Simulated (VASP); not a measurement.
Input of a VASP 6.6.1 run:

File POSCAR:

```
InGaAs2
1.0
    2.0828440003      1.2025305443      6.8182496306
   -2.0828440003      1.2025305443      6.8182496306
    0.0000000000     -2.4050610885      6.8182496306
Ga In As
1 1 2
Direct
    0.9998853151     -0.0001146849     -0.0001146849
    0.4995097794      0.4995097794      0.4995097794
    0.3703333142      0.3703333142      0.3703333142
    0.8802715914      0.8802715914      0.8802715914
```

Contents of INCAR.step1:

```
ALGO     = Normal         # electronic algorithm
EDIFF    = 1E-4           # SCF threshold, eV
ENCUT    = 520            # plane-wave cutoff, eV
GGA      = PE             # functional
ISMEAR   = -1             # smearing method
LASPH    = True           # aspherical terms in the spheres
LCHARG   = False          # write CHGCAR
LREAL    = False          # projectors in reciprocal space
LWAVE    = True           # write WAVECAR
NBANDS   = 26             # bands
NELM     = 100            # most SCF steps
PREC     = Accurate       # precision mode
SIGMA    = 0.02           # smearing width, eV
```

File INCAR.step2:

```
ALGO     = Normal         # electronic algorithm
EDIFF    = 1E-6           # SCF threshold, eV
ENCUT    = 520            # plane-wave cutoff, eV
ISIF     = 2              # what is computed and relaxed
ISMEAR   = -1             # smearing method
ISTART   = 1            
LASPH    = True           # aspherical terms in the spheres
LCHARG   = False          # write CHGCAR
LMIXTAU  = True         
LREAL    = False          # projectors in reciprocal space
LWAVE    = False          # write WAVECAR
METAGGA  = R2SCAN         # meta-GGA
NBANDS   = 26             # bands
NELM     = 100            # most SCF steps
PREC     = Accurate       # precision mode
SIGMA    = 0.02           # smearing width, eV
```

Contents of KPOINTS:

```
k-points
0
Gamma
  6 6 6
```

Potentials or basis: VASP PAW PBE potentials, release 64 (Ga_d, In_d, As).

Command:

```console
$ cat potpaw_PBE.64/Ga_d/POTCAR potpaw_PBE.64/In_d/POTCAR potpaw_PBE.64/As/POTCAR > POTCAR
$ cp INCAR.step1 INCAR
$ mpirun -np 1 vasp_std > vasp.out
$ cp INCAR.step2 INCAR
$ mpirun -np 1 vasp_std > vasp.out
```

(1) Estimate the largest force.

(2) What does it give for the pressure?

(3) Estimate the band gap on the k mesh.

## Answers

(1) 0.009 eV/Å.

(2) 0.0 GPa.

(3) 0.11 eV.

Caveat: the PAW data sets were made with another functional, which shifts forces and pressure a little; spin-orbit coupling is left out, which moves the levels of the heavy elements.

Cost: the r2SCAN single point behind this (4 atoms in its input) took 22 min of wall time on one MPI rank of Intel Xeon Platinum 8259CL (Skylake/Cascade Lake). The host was shared, so the time is rough.
